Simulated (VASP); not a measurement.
# BiSbS4 (F-43m) in VASP: notebook

BiSbS4 is run at these levels: PBE; tasks: relaxation of cell and atoms.

All numbers are computed with VASP 6.6.1; they aren't measurements. Logs are shortened: lines on timing, memory, paths and dates and some standing lists are left out, and cuts for length are marked.

## 1. The cell of the first run

It takes space group F-43m (No. 216, cubic). The conventional cell has a = 8.750 Å, b = 8.750 Å, c = 8.750 Å, α = 90.00°, β = 90.00°, γ = 90.00°. Within 4.8 Å of Sb (site symmetry -43m) lie 12 S at 3.63 Å and 4 Bi at 3.79 Å. Bi (site symmetry -43m) has 12 S at 3.63 Å and 4 Sb at 3.79 Å within 4.8 Å. S (site symmetry 3m) has 6 S at 3.09 to 3.10 Å and 3 Sb at 3.63 Å and 3 Bi at 3.63 Å within 4.1 Å.

The cell was generated, and may not be a known phase.

## 2. Relaxation of cell and atoms, PBE

File INCAR:

```
SYSTEM = BiSbS4
PREC = Accurate
ENCUT = 500
EDIFF = 1E-7
ISMEAR = 0
SIGMA = 0.15
LREAL = .False.
LASPH = .True.
NELM = 120
ALGO = Normal
ISIF = 3
LWAVE = .False.
LCHARG = .False.
GGA = PE
IBRION = 2
NSW = 36
EDIFFG = -0.08
GGA_COMPAT = .False.
NELMIN = 4
```

File KPOINTS:

```
regular mesh
0
Gamma
  3 3 3
  0 0 0
```

File POSCAR:

```
BiSbS4
1.0
    0.0000000000      4.3749396900      4.3749396900
    4.3749396900      0.0000000000      4.3749396900
    4.3749396900      4.3749396900      0.0000000000
Sb Bi S
1 1 4
Direct
    0.7500000000      0.7500000000      0.7500000000
    0.0000000000      0.0000000000      0.0000000000
    0.8748070600      0.3750643100      0.3750643100
    0.3750643100      0.3750643100      0.3750643100
    0.3750643100      0.8748070600      0.3750643100
    0.3750643100      0.3750643100      0.8748070600
```

Potentials or basis: VASP PAW PBE potentials, release 64 (Sb, Bi_d, S).

The run is started by

```sh
cat potpaw_PBE.64/Sb/POTCAR potpaw_PBE.64/Bi_d/POTCAR potpaw_PBE.64/S/POTCAR > POTCAR
mpirun -np 1 vasp_std > vasp.out
```

OUTCAR:

```text
SYSTEM = BiSbS4
   PREC = Accurate
   ENCUT = 500
   EDIFF = 1E-7
   ISMEAR = 0
   LREAL = .False.
   LASPH = .True.
   NELM = 120
   ISIF = 3
   GGA = PE
   IBRION = 2
   NSW = 36
   EDIFFG = -0.08
   NELMIN = 4

 ion  position               nearest neighbor table
   1  0.750  0.750  0.750-   2 3.79   2 3.79   2 3.79   2 3.79
   2  0.000  0.000  0.000-   1 3.79   1 3.79   1 3.79   1 3.79
   3  0.875  0.375  0.375-
   4  0.375  0.375  0.375-
   5  0.375  0.875  0.375-
   6  0.375  0.375  0.875-

  LATTYP: Found a face centered cubic cell.
 ALAT       =     8.7498793800

  Lattice vectors:

 A1 = (   0.0000000000,   4.3749396900,   4.3749396900)
 A2 = (   4.3749396900,   0.0000000000,   4.3749396900)
 A3 = (   4.3749396900,   4.3749396900,   0.0000000000)

Analysis of symmetry for initial positions (statically):
=====================================================================
 Subroutine PRICEL returns:
 Original cell was already a primitive cell.

 Routine SETGRP: Setting up the symmetry group for a
 face centered cubic supercell.

 Subroutine GETGRP returns: Found 24 space group operations
 (whereof 24 operations were pure point group operations)
 out of a pool of 48 trial point group operations.

The static configuration has the point symmetry T_d .

Analysis of symmetry for dynamics (positions and initial velocities):
=====================================================================
 Subroutine PRICEL returns:
 Original cell was already a primitive cell.

 Routine SETGRP: Setting up the symmetry group for a
 face centered cubic supercell.

 Subroutine GETGRP returns: Found 24 space group operations
 (whereof 24 operations were pure point group operations)
 out of a pool of 48 trial point group operations.

The dynamic configuration has the point symmetry T_d .

 Subroutine INISYM returns: Found 24 space group operations
 (whereof 24 operations are pure point group operations),
 and found     1 'primitive' translations

----------------------------------------------------------------------------------------

                                     Primitive cell

  volume of cell :     167.4735

  direct lattice vectors                    reciprocal lattice vectors
     0.000000000  4.374939690  4.374939690    -0.114287290  0.114287290  0.114287290
     4.374939690  0.000000000  4.374939690     0.114287290 -0.114287290  0.114287290
     4.374939690  4.374939690  0.000000000     0.114287290  0.114287290 -0.114287290

  length of vectors
     6.187099044  6.187099044  6.187099044     0.197951393  0.197951393  0.197951393

  position of ions in fractional coordinates (direct lattice)
     0.750000000  0.750000000  0.750000000
     0.000000000  0.000000000  0.000000000
     0.874807060  0.375064310  0.375064310
     0.375064310  0.375064310  0.375064310
     0.375064310  0.874807060  0.375064310
     0.375064310  0.375064310  0.874807060

  ion indices of the primitive-cell ions
   primitive index   ion index
                 1           1
                 2           2
                 3           3
                 4           4
                 5           5
                 6           6

----------------------------------------------------------------------------------------

 KPOINTS: regular mesh

Automatic generation of k-mesh.
 Grid dimensions read from file:
 generate k-points for:    3    3    3

 Generating k-lattice:

  Cartesian coordinates                     Fractional coordinates (reciprocal lattice)
    -0.038095763  0.038095763  0.038095763     0.333333333  0.000000000  0.000000000
     0.038095763 -0.038095763  0.038095763     0.000000000  0.333333333  0.000000000
     0.038095763  0.038095763 -0.038095763     0.000000000  0.000000000  0.333333333

  Length of vectors
     0.065983798  0.065983798  0.065983798

  Shift w.r.t. Gamma in fractional coordinates (k-lattice)
     0.000000000  0.000000000  0.000000000

 Subroutine IBZKPT returns following result:
 ===========================================

 Found      4 irreducible k-points:

 Following reciprocal coordinates:
            Coordinates               Weight
  0.000000  0.000000  0.000000      1.000000
  0.333333  0.000000  0.000000      8.000000
  0.333333  0.333333  0.000000      6.000000
 -0.333333  0.333333  0.000000     12.000000
   k-points           NKPTS =      4   k-points in BZ     NKDIM =      4   number of bands    NBANDS=     26
   number of dos      NEDOS =    301   number of ions     NIONS =      6
   total plane-waves  NPLWV = 110592
   dimension x,y,z NGX =    48 NGY =   48 NGZ =   48
   dimension x,y,z NGXF=    96 NGYF=   96 NGZF=   96
   ions per type =               1   1   4
   NGX,Y,Z   is equivalent  to a cutoff of  12.90, 12.90, 12.90 a.u.
   NGXF,Y,Z  is equivalent  to a cutoff of  25.79, 25.79, 25.79 a.u.
 SYSTEM =  BiSbS4
   PREC   = accura    normal or accurate (medium, high low for compatibility)
   ISTART =      0    job   : 0-new  1-cont  2-samecut
   ICHARG =      2    charge: 1-file 2-atom 10-const
   ISPIN  =      1    spin polarized calculation?
   LNONCOLLINEAR =      F non collinear calculations
   LSORBIT =      F    spin-orbit coupling
   LASPH  =      T    aspherical Exc in radial PAW
   ENCUT  =  500.0 eV  36.75 Ry    6.06 a.u.  11.28 11.28 11.28*2*pi/ulx,y,z
   NELM   =    120;   NELMIN=  4; NELMDL= -5     # of ELM steps
   EDIFF  = 0.1E-06   stopping-criterion for ELM
   LREAL  =      F    real-space projection
   EDIFFG = -.8E-01   stopping-criterion for IOM
   NSW    =     36    number of steps for IOM
   IBRION =      2    ionic relax: 0-MD 1-quasi-New 2-CG
   NFREE  =      1    steps in history (QN), initial steepest desc. (CG)
   ISIF   =      3    stress and relaxation
   ISYM   =      2    0-nonsym 1-usesym 2-fastsym
   POTIM  = 0.5000    time-step for ionic-motion
   TEBEG  =    0.0;   TEEND  =   0.0 temperature during run
   PSTRESS=    0.0 pullay stress
   NELECT =      44.0000    total number of electrons
   NUPDOWN=      -1.0000    fix difference up-down
   EMIN   =  10.00;   EMAX   =-10.00  energy-range for DOS
   EFERMI =   0.00;   METHOD = LEGACY
   ISMEAR =     0;   SIGMA  =   0.15  broadening in eV -4-tet -1-fermi 0-gaus
   EFERMI_NEDOS =   21; number of points for ismear=-14 and -15
   IALGO  =     38    algorithm
   IMIX   =      4    mixing-type and parameters
     AMIX     =   0.40;   BMIX     =  1.00
     AMIX_MAG =   1.60;   BMIX_MAG =  1.00
  volume/ion in A,a.u.               =      27.91       188.36
  Fermi-wavevector in a.u.,A,eV,Ry     =   1.048521  1.981417 14.958185  1.099396
  Thomas-Fermi vector in A             =   2.183446
   LORBIT       =      0    0 simple, 1 ext, 2 COOP (PROOUT), +10 PAW based schemes
   GGA     = PE    functional components
   LHFCALC =     F    Hartree Fock is set to
   AEXX    =    0.0000 exact exchange contribution
   IVDW    =     0    specifies the selected vdW correction
   LEPSILON=     F    determine dielectric tensor
   LRPA    =     F    only Hartree local field effects (RPA)
 conjugate gradient relaxation of ions
 non-spin polarized calculation
 Gauss-broadening in eV      SIGMA  =   0.15
  energy-cutoff  :      500.00
  volume of cell :      167.47
 maximum number of plane-waves:      4279
 NGX is ok and might be reduce to    48

--------------------------------------- Ionic step        1  -------------------------------------------

 number of electron      43.9999989 magnetization

 Free energy of the ion-electron system (eV)
  ---------------------------------------------------
  ext. energy  EPLUGINS =         0.00000000
  ---------------------------------------------------
  free energy    TOTEN  =       -17.84511077 eV

  energy without entropy =      -17.72327750  energy(sigma->0) =      -17.78419414

 E-fermi :   3.9481     XC(G=0):  -9.2752

 val. band max:        3.8957333675   @ k =   0.3333   0.0000   0.0000
 cond. band min:       4.0148689257   @ k =  -0.3333   0.3333   0.0000
 fundamental gap:      0.1191355582
 Fermi energy:         3.9481069271

 k-point     1 :       0.0000    0.0000    0.0000
  band No.  band energies     occupation
      1     -19.5138      2.00000
      2     -19.5138      2.00000
      3     -19.5138      2.00000
      4     -19.5116      2.00000
      5     -19.5116      2.00000
      6      -9.3138      2.00000
[... 18 lines left out ...]
     25       4.8198      0.00000
     26       4.8198      0.00000

 k-point     2 :       0.3333    0.0000    0.0000
  band No.  band energies     occupation
      1     -19.5138      2.00000
      2     -19.5137      2.00000
      3     -19.5137      2.00000
      4     -19.5116      2.00000
      5     -19.5116      2.00000
      6      -8.9556      2.00000
[... 18 lines left out ...]
     25       4.8838      0.00000
[... 110 lines left out ...]
 VOLUME and BASIS-vectors are now :
 -----------------------------------------------------------------------------
  energy-cutoff  :      500.00
  volume of cell :      124.38
      direct lattice vectors                 reciprocal lattice vectors
    -0.000000000  3.961897761  3.961897761    -0.126202146  0.126202146  0.126202146
     3.961897761  0.000000000  3.961897761     0.126202146 -0.126202146  0.126202146
     3.961897761  3.961897761 -0.000000000     0.126202146  0.126202146 -0.126202146

 POSITION                                       TOTAL-FORCE (eV/Angst)
 -----------------------------------------------------------------------------------
      5.94285      5.94285      5.94285        -0.000000     -0.000000     -0.000000
      7.92380      7.92380      7.92380        -0.000000     -0.000000     -0.000000
      2.97215      4.95165      4.95165         0.037316     -0.037316     -0.037316
      2.97215      2.97215      2.97215         0.037316      0.037316      0.037316
      4.95165      2.97215      4.95165        -0.037316      0.037316     -0.037316
      4.95165      4.95165      2.97215        -0.037316     -0.037316      0.037316
 -----------------------------------------------------------------------------------
    total drift:                                0.000041      0.000041      0.000041

  FREE ENERGIE OF THE ION-ELECTRON SYSTEM (eV)
  ---------------------------------------------------
  free  energy   TOTEN  =       -20.2119612174 eV

  energy  without entropy=      -20.1260576810  energy(sigma->0) =      -20.16900945

--------------------------------------- Ionic step        3  -------------------------------------------

 number of electron      44.0000005 magnetization

 Free energy of the ion-electron system (eV)
  ---------------------------------------------------
  ext. energy  EPLUGINS =         0.00000000
  ---------------------------------------------------
  free energy    TOTEN  =       -20.28118592 eV

  energy without entropy =      -20.19806284  energy(sigma->0) =      -20.23962438

 E-fermi :   7.8747     XC(G=0): -10.8580

 val. band max:        7.8555801799   @ k =   0.3333   0.0000   0.0000
 cond. band min:       7.9454041297   @ k =  -0.3333   0.3333   0.0000
 fundamental gap:      0.0898239498
 Fermi energy:         7.8747030245

 k-point     1 :       0.0000    0.0000    0.0000
  band No.  band energies     occupation
      1     -15.2275      2.00000
      2     -15.2275      2.00000
      3     -15.2275      2.00000
      4     -15.2207      2.00000
      5     -15.2207      2.00000
      6      -7.7574      2.00000
[... 18 lines left out ...]
     25       9.5468      0.00000
     26       9.5468      0.00000

 k-point     2 :       0.3333    0.0000    0.0000
  band No.  band energies     occupation
      1     -15.2278      2.00000
      2     -15.2267      2.00000
      3     -15.2267      2.00000
      4     -15.2208      2.00000
      5     -15.2208      2.00000
      6      -7.1625      2.00000
[... 18 lines left out ...]
     25       9.7019      0.00000
[... 62 lines left out ...]
  FORCE on cell =-STRESS in cart. coord.  units (eV):
  Direction    XX          YY          ZZ          XY          YZ          ZX
  --------------------------------------------------------------------------------------
  -------------------------------------------------------------------------------------
  Total       -0.1972231     -0.1972231     -0.1972231     -0.0000000      0.0000000     -0.0000000
  in kB       -2.6657480     -2.6657480     -2.6657480     -0.0000000      0.0000000     -0.0000000
  external PRESSURE =      -2.6657480 kB  Pullay stress =       0.0000000 kB

 VOLUME and BASIS-vectors are now :
 -----------------------------------------------------------------------------
  energy-cutoff  :      500.00
  volume of cell :      118.54
      direct lattice vectors                 reciprocal lattice vectors
    -0.000000000  3.898879045  3.898879045    -0.128241988  0.128241988  0.128241988
     3.898879045  0.000000000  3.898879045     0.128241988 -0.128241988  0.128241988
     3.898879045  3.898879045 -0.000000000     0.128241988  0.128241988 -0.128241988

 POSITION                                       TOTAL-FORCE (eV/Angst)
 -----------------------------------------------------------------------------------
      5.84832      5.84832      5.84832        -0.000000     -0.000000     -0.000000
      0.00000      0.00000      0.00000        -0.000000     -0.000000     -0.000000
      2.92491      4.87285      4.87285         0.045477     -0.045477     -0.045477
      2.92491      2.92491      2.92491         0.045477      0.045477      0.045477
      4.87285      2.92491      4.87285        -0.045477      0.045477     -0.045477
      4.87285      4.87285      2.92491        -0.045477     -0.045477      0.045477
 -----------------------------------------------------------------------------------
    total drift:                                0.000040      0.000040      0.000040

  FREE ENERGIE OF THE ION-ELECTRON SYSTEM (eV)
  ---------------------------------------------------
  free  energy   TOTEN  =       -20.2811859173 eV

  energy  without entropy=      -20.1980628411  energy(sigma->0) =      -20.23962438

 reached required accuracy - stopping structural energy minimisation
```

Run time: 81 s. Hardware: 1 thread of Intel Xeon 8481C, shared host; peak memory 0.34 GiB.

Results:

- Free energy: -20.2812 eV
- Relaxed volume: 19.76 Å³/atom
- Relaxed cell: a = 5.514 Å, b = 5.514 Å, c = 5.514 Å, α = 60.00°, β = 60.00°, γ = 60.00°
- Space group after relaxing (to 0.1 Å): F-43m (No. 216)
- Energy gained by relaxing: 406.0 meV/atom
- Ionic steps: 3
- Pressure after relaxing: -0.3 GPa
- Largest force after relaxing: 0.079 eV/Å
- Band gap on the k mesh: zero (bands 22 and 23 overlap by 1.23 eV)

Forces in eV/Å, atoms in the order of the input:
```
Sb   0.000  0.000  0.000
Bi   0.000  0.000  0.000
S    0.045 -0.045 -0.045
S    0.045  0.045  0.045
S   -0.045  0.045 -0.045
S   -0.045 -0.045  0.045
```

Step by step:
| step | energy change (eV) | largest force (eV/Å) | pressure (GPa) | volume (Å³) |
| --- | --- | --- | --- | --- |
| 1 | 0.0000 | 0.0085 | -11.23 | 167.47 |
| 2 | -2.3669 | 0.0646 | -3.38 | 124.38 |
| 3 | -2.4361 | 0.0788 | -0.27 | 118.54 |

Final structure:
```xyz
6
Lattice="0.0000 3.8989 3.8989 3.8989 0.0000 3.8989 3.8989 3.8989 0.0000" Properties=species:S:1:pos:R:3 pbc="T T T"
Sb    5.8483    5.8483    5.8483
Bi    0.0000    0.0000    0.0000
S     2.9249    4.8729    4.8729
S     2.9249    2.9249    2.9249
S     4.8729    2.9249    4.8729
S     4.8729    4.8729    2.9249
```

Caveat: the k points lie up to 0.47 Å⁻¹ apart in the final cell, too coarse for converged energies and pressures of a metal; the volume moved by over 15 % at a fixed basis, so the end points are rough; spin-orbit coupling is left out, which moves the levels of the heavy elements; the relaxation stopped at a loose force limit of 0.08 eV/Å, so its end isn't a converged minimum.

[end of part 1 of 2]

The gap in the log of VASP goes by the Fermi energy; the results here count the filled bands.